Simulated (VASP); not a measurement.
# Be (Pm-3m) in VASP: notebook

Be is run at these levels: PBEsol, PBE; tasks: single point.

Program: VASP 6.6.1. These are calculated values, not measurements. Logs are shortened: lines on timing, memory, paths and dates and some standing lists are left out, and cuts for length are marked.

### 1 The cell of the first run

It takes space group Pm-3m (No. 221, cubic). Conventional cell: a = 2.202 Å, b = 2.202 Å, c = 2.202 Å, α = 90.00°, β = 90.00°, γ = 90.00°. Be (site symmetry m-3m) has 6 Be at 2.20 Å within 2.9 Å.

### 2 Single point, PBEsol (functional pbesol, volume scaled by 1.04)

Input file INCAR:

```
SYSTEM = Be
PREC = Accurate ; ENCUT = 600
EDIFF = 1E-6 ; ISMEAR = -1
SIGMA = 0.05 ; LREAL = .False.
LASPH = .True. ; NELM = 120
ALGO = Normal ; ISIF = 2
LWAVE = .False. ; LCHARG = .True.
GGA = PS ; LELF = .True.
LVHAR = .True. ; NBANDS = 7
GGA_COMPAT = .False.
```

Input file KPOINTS:

```
regular mesh
0
Gamma
  15 15 15
  0 0 0
```

Input file POSCAR:

```
Be
1.0
    2.2015454390      0.0000000000      0.0000000000
    0.0000000000      2.2015454390      0.0000000000
    0.0000000000      0.0000000000      2.2015454390
Be
1
Direct
    0.0000000000      0.0000000000      0.0000000000
```

Potentials or basis: VASP PAW PBE potentials, release 64 (Be).

Started as:

```bash
cat potpaw_PBE.64/Be/POTCAR > POTCAR
mpirun -np 1 vasp_std > vasp.out
```

OUTCAR:

```text
SYSTEM = Be
   PREC = Accurate
   ENCUT = 600
   EDIFF = 1E-6
   ISMEAR = -1
   LREAL = .False.
   LASPH = .True.
   NELM = 120
   ISIF = 2
   GGA = PS

 ion  position               nearest neighbor table
   1  0.000  0.000  0.000-

  LATTYP: Found a simple cubic cell.
 ALAT       =     2.2015454390

  Lattice vectors:

 A1 = (   2.2015454390,   0.0000000000,   0.0000000000)
 A2 = (   0.0000000000,   2.2015454390,   0.0000000000)
 A3 = (   0.0000000000,   0.0000000000,   2.2015454390)

Analysis of symmetry for initial positions (statically):
=====================================================================
 Subroutine PRICEL returns:
 Original cell was already a primitive cell.

 Routine SETGRP: Setting up the symmetry group for a
 simple cubic supercell.

 Subroutine GETGRP returns: Found 48 space group operations
 (whereof 48 operations were pure point group operations)
 out of a pool of 48 trial point group operations.

The static configuration has the point symmetry O_h .

Analysis of symmetry for dynamics (positions and initial velocities):
=====================================================================
 Subroutine PRICEL returns:
 Original cell was already a primitive cell.

 Routine SETGRP: Setting up the symmetry group for a
 simple cubic supercell.

 Subroutine GETGRP returns: Found 48 space group operations
 (whereof 48 operations were pure point group operations)
 out of a pool of 48 trial point group operations.

The dynamic configuration has the point symmetry O_h .

 Subroutine INISYM returns: Found 48 space group operations
 (whereof 48 operations are pure point group operations),
 and found     1 'primitive' translations

----------------------------------------------------------------------------------------

                                     Primitive cell

  volume of cell :      10.6705

  direct lattice vectors                    reciprocal lattice vectors
     2.201545439  0.000000000  0.000000000     0.454226373  0.000000000  0.000000000
     0.000000000  2.201545439  0.000000000     0.000000000  0.454226373  0.000000000
     0.000000000  0.000000000  2.201545439     0.000000000  0.000000000  0.454226373

  length of vectors
     2.201545439  2.201545439  2.201545439     0.454226373  0.454226373  0.454226373

  position of ions in fractional coordinates (direct lattice)
     0.000000000  0.000000000  0.000000000

  ion indices of the primitive-cell ions
   primitive index   ion index
                 1           1

----------------------------------------------------------------------------------------

 KPOINTS: regular mesh

Automatic generation of k-mesh.
 Grid dimensions read from file:
 generate k-points for:   15   15   15

 Generating k-lattice:

  Cartesian coordinates                     Fractional coordinates (reciprocal lattice)
     0.030281758  0.000000000  0.000000000     0.066666667  0.000000000  0.000000000
     0.000000000  0.030281758  0.000000000     0.000000000  0.066666667  0.000000000
     0.000000000  0.000000000  0.030281758     0.000000000  0.000000000  0.066666667

  Length of vectors
     0.030281758  0.030281758  0.030281758

  Shift w.r.t. Gamma in fractional coordinates (k-lattice)
     0.000000000  0.000000000  0.000000000

 Subroutine IBZKPT returns following result:
 ===========================================

 Found    120 irreducible k-points:

 Following reciprocal coordinates:
            Coordinates               Weight
  0.000000  0.000000  0.000000      1.000000
  0.066667  0.000000  0.000000      6.000000
  0.133333  0.000000  0.000000      6.000000
  0.200000  0.000000  0.000000      6.000000
  0.266667  0.000000  0.000000      6.000000
  0.333333  0.000000  0.000000      6.000000
[... 16 lines left out ...]
  0.266667  0.200000  0.000000     24.000000
  0.333333  0.200000  0.000000     24.000000
 [... further k-points ...]
   k-points           NKPTS =    120   k-points in BZ     NKDIM =    120   number of bands    NBANDS=      7
   number of dos      NEDOS =    301   number of ions     NIONS =      1
   total plane-waves  NPLWV =   5832
   dimension x,y,z NGX =    18 NGY =   18 NGZ =   18
   dimension x,y,z NGXF=    36 NGYF=   36 NGZF=   36
   ions per type =               1
   NGX,Y,Z   is equivalent  to a cutoff of  13.59, 13.59, 13.59 a.u.
   NGXF,Y,Z  is equivalent  to a cutoff of  27.18, 27.18, 27.18 a.u.
 SYSTEM =  Be
   PREC   = accura    normal or accurate (medium, high low for compatibility)
   ISTART =      0    job   : 0-new  1-cont  2-samecut
   ICHARG =      2    charge: 1-file 2-atom 10-const
   ISPIN  =      1    spin polarized calculation?
   LNONCOLLINEAR =      F non collinear calculations
   LSORBIT =      F    spin-orbit coupling
   LASPH  =      T    aspherical Exc in radial PAW
   ENCUT  =  600.0 eV  44.10 Ry    6.64 a.u.   4.40  4.40  4.40*2*pi/ulx,y,z
   NELM   =    120;   NELMIN=  2; NELMDL= -5     # of ELM steps
   EDIFF  = 0.1E-05   stopping-criterion for ELM
   LREAL  =      F    real-space projection
[... 7 lines left out ...]
   TEBEG  =    0.0;   TEEND  =   0.0 temperature during run
   PSTRESS=    0.0 pullay stress
   NELECT =       2.0000    total number of electrons
   NUPDOWN=      -1.0000    fix difference up-down
   EMIN   =  10.00;   EMAX   =-10.00  energy-range for DOS
   EFERMI =   0.00;   METHOD = LEGACY
   ISMEAR =    -1;   SIGMA  =   0.05  broadening in eV -4-tet -1-fermi 0-gaus
   EFERMI_NEDOS =   21; number of points for ismear=-14 and -15
   IALGO  =     38    algorithm
   IMIX   =      4    mixing-type and parameters
     AMIX     =   0.40;   BMIX     =  1.00
     AMIX_MAG =   1.60;   BMIX_MAG =  1.00
  volume/ion in A,a.u.               =      10.67        72.01
  Fermi-wavevector in a.u.,A,eV,Ry     =   0.936894  1.770473 11.942794  0.877771
  Thomas-Fermi vector in A             =   2.063950
   LORBIT       =      0    0 simple, 1 ext, 2 COOP (PROOUT), +10 PAW based schemes
   GGA     = PS    functional components
   LHFCALC =     F    Hartree Fock is set to
   AEXX    =    0.0000 exact exchange contribution
   IVDW    =     0    specifies the selected vdW correction
   LEPSILON=     F    determine dielectric tensor
   LRPA    =     F    only Hartree local field effects (RPA)
 non-spin polarized calculation
  energy-cutoff  :      600.00
  volume of cell :       10.67
 maximum number of plane-waves:       370
 NGX is ok and might be reduce to    18
   NGX =  9   NGY =  9   NGZ =  9

 number of electron       2.0000000 magnetization

 Free energy of the ion-electron system (eV)
  ---------------------------------------------------
  ext. energy  EPLUGINS =         0.00000000
  ---------------------------------------------------
  free energy    TOTEN  =        -2.97201017 eV

  energy without entropy =       -2.96848600  energy(sigma->0) =       -2.97024809

 E-fermi :   4.5185     XC(G=0):  -9.6491

 val. band max:        4.5026079008   @ k =   0.4000   0.0667   0.0000
 cond. band min:       4.5789981239   @ k =   0.4667   0.3333   0.2667
 fundamental gap:      0.0763902231
 Fermi energy:         4.5185496540

 k-point     1 :       0.0000    0.0000    0.0000
  band No.  band energies     occupation
      1      -4.9700      2.00000
      2      17.6648      0.00000
      3      17.6648      0.00000
      4      17.6648      0.00000
      5      23.2793      0.00000
      6      23.2793      0.00000
      7      31.5818      0.00000

 k-point     2 :       0.0667    0.0000    0.0000
  band No.  band energies     occupation
      1      -4.8620      2.00000
      2      16.2337      0.00000
      3      17.7712      0.00000
      4      17.7712      0.00000
      5      23.4110      0.00000
      6      24.8485      0.00000
      7      31.5108      0.00000

 k-point     3 :       0.1333    0.0000    0.0000
  band No.  band energies     occupation
      1      -4.5385      2.00000
      2      13.6875      0.00000
      3      18.0854      0.00000
      4      18.0854      0.00000
      5      23.8046      0.00000
      6      27.6647      0.00000
      7      31.4348      0.00000

 k-point     4 :       0.2000    0.0000    0.0000
  band No.  band energies     occupation
      1      -4.0018      2.00000
      2      11.0832      0.00000
      3      18.5901      0.00000
      4      18.5901      0.00000
      5      24.4554      0.00000
      6      29.5383      0.00000
      7      32.4447      0.00000

 k-point     5 :       0.2667    0.0000    0.0000
  band No.  band energies     occupation
      1      -3.2572      2.00000
      2       8.6273      0.00000
      3      19.2489      0.00000
      4      19.2489      0.00000
      5      25.3517      0.00000
      6      29.5175      0.00000
      7      35.1380      0.00000

 k-point     6 :       0.3333    0.0000    0.0000
  band No.  band energies     occupation
      1      -2.3181      2.00000
      2       6.3867      0.00000
      3      19.9919      0.00000
      4      19.9919      0.00000
      5      26.4648      0.00000
      6      29.1328      0.00000
      7      35.0172      0.00000

 k-point     7 :       0.4000    0.0000    0.0000
  band No.  band energies     occupation
      1      -1.2278      2.00000
      2       4.4232      1.74128
      3      20.6897      0.00000
      4      20.6897      0.00000
      5      27.7086      0.00000
      6      28.7925      0.00000
      7      33.3012      0.00000
[... 121 lines left out ...]
 k-point    20 :       0.4000    0.1333    0.0000
  band No.  band energies     occupation
      1      -0.7673      2.00000
      2       4.7346      0.02623
      3      17.8045      0.00000
      4      21.0726      0.00000
      5      24.7949      0.00000
      6      30.3698      0.00000
      7      33.4430      0.00000

 k-point    21 :       0.4667    0.1333    0.0000
  band No.  band energies     occupation
      1       0.2928      2.00000
      2       3.2542      2.00000
      3      18.4993      0.00000
      4      21.5110      0.00000
      5      23.8177      0.00000
      6      31.3455      0.00000
      7      32.4740      0.00000

 k-point    22 :       0.2000    0.2000    0.0000
  band No.  band energies     occupation
      1      -3.0219      2.00000
      2      10.5058      0.00000
      3      14.1241      0.00000
      4      19.4960      0.00000
      5      27.2776      0.00000
      6      29.4575      0.00000
      7      34.3774      0.00000

 k-point    23 :       0.2667    0.2000    0.0000
  band No.  band energies     occupation
      1      -2.2683      2.00000
      2       8.8982      0.00000
      3      14.1068      0.00000
      4      20.1377      0.00000
      5      25.5817      0.00000
      6      30.1413      0.00000
      7      36.3657      0.00000

 k-point    24 :       0.3333    0.2000    0.0000
  band No.  band energies     occupation
      1      -1.3160      2.00000
      2       6.9529      0.00000
      3      14.7850      0.00000
      4      20.8570      0.00000
      5      23.6655      0.00000
      6      30.8930      0.00000
      7      36.0320      0.00000

 [... further k-points ...]

------------------------ aborting loop because EDIFF is reached ----------------------------------------

  FORCE on cell =-STRESS in cart. coord.  units (eV):
  Direction    XX          YY          ZZ          XY          YZ          ZX
  --------------------------------------------------------------------------------------
  -------------------------------------------------------------------------------------
  Total       -0.2187940     -0.2187940     -0.2187940      0.0000000     -0.0000000     -0.0000000
  in kB      -32.8520869    -32.8520869    -32.8520869      0.0000000     -0.0000000     -0.0000000
  external PRESSURE =     -32.8520869 kB  Pullay stress =       0.0000000 kB

 VOLUME and BASIS-vectors are now :
 -----------------------------------------------------------------------------
  energy-cutoff  :      600.00
  volume of cell :       10.67
      direct lattice vectors                 reciprocal lattice vectors
     2.201545439  0.000000000  0.000000000     0.454226373  0.000000000  0.000000000
     0.000000000  2.201545439  0.000000000     0.000000000  0.454226373  0.000000000
     0.000000000  0.000000000  2.201545439     0.000000000  0.000000000  0.454226373

 POSITION                                       TOTAL-FORCE (eV/Angst)
 -----------------------------------------------------------------------------------
      0.00000      0.00000      0.00000         0.000000      0.000000      0.000000
 -----------------------------------------------------------------------------------
    total drift:                                0.000000     -0.000000     -0.000000

  FREE ENERGIE OF THE ION-ELECTRON SYSTEM (eV)
  ---------------------------------------------------
  free  energy   TOTEN  =        -2.9720101730 eV

  energy  without entropy=       -2.9684860046  energy(sigma->0) =       -2.97024809
```

Wall time 9.3 s (1 thread of Intel Xeon Platinum 8259CL at 2.50GHz (Skylake/Cascade Lake), shared host); peak memory 0.11 GiB.

What came out:

```
Free energy            : -2.9720 eV
Pressure               : -3.3 GPa
Band gap on the k mesh : zero (band 1 reaches 9.25 eV, above the bottom of band 2 at 2.96 eV)
```

Caveat: the cell differs from its parent crystal (functional pbesol, volume scaled by 1.04); the PAW data sets were made with another functional, which shifts forces and pressure a little.

### 3 Single point, PBE

This run uses another cell than the first one, of 10.26 Å³/atom, 0.962 times its volume.

Input file INCAR:

```
SYSTEM = Be
PREC = Accurate ; ENCUT = 600
EDIFF = 1E-6 ; ISMEAR = -1
SIGMA = 0.05 ; LREAL = .False.
LASPH = .True. ; NELM = 120
ALGO = Normal ; ISIF = 2
LWAVE = .False. ; LCHARG = .False.
GGA = PE ; NBANDS = 7
GGA_COMPAT = .False.
```

Input file KPOINTS:

```
Automatic mesh
0
Gamma
  15 15 15
  0 0 0
```

Input file POSCAR:

```
Be
1.0
    2.1729507032      0.0000000000      0.0000000000
    0.0000000000      2.1729507032      0.0000000000
    0.0000000000      0.0000000000      2.1729507032
Be
1
Direct
    0.0000000000      0.0000000000      0.0000000000
```

Potentials or basis: VASP PAW PBE potentials, release 64 (Be).

Started as:

```bash
cat potpaw_PBE.64/Be/POTCAR > POTCAR
mpirun -np 1 vasp_std > vasp.out
```

It took 9.8 s on 1 thread of Intel Xeon Platinum 8259CL at 2.50GHz (Skylake/Cascade Lake), shared host; peak memory 0.12 GiB.

Results (log left out):

| Quantity | Value |
| --- | --- |
| Free energy | -2.7627 eV |
| Pressure | 0.1 GPa |
| Band gap on the k mesh | zero (band 1 reaches 9.66 eV, above the bottom of band 2 at 3.27 eV) |

Levels at points of the mesh, in eV from the Fermi level:
| k point | band 1 | band 2 | band 3 | band 4 | band 5 | band 6 |
| --- | --- | --- | --- | --- | --- | --- |
| (0.00, 0.00, 0.00) | -9.72 | 13.50 | 13.50 | 13.50 | 19.17 | 19.17 |
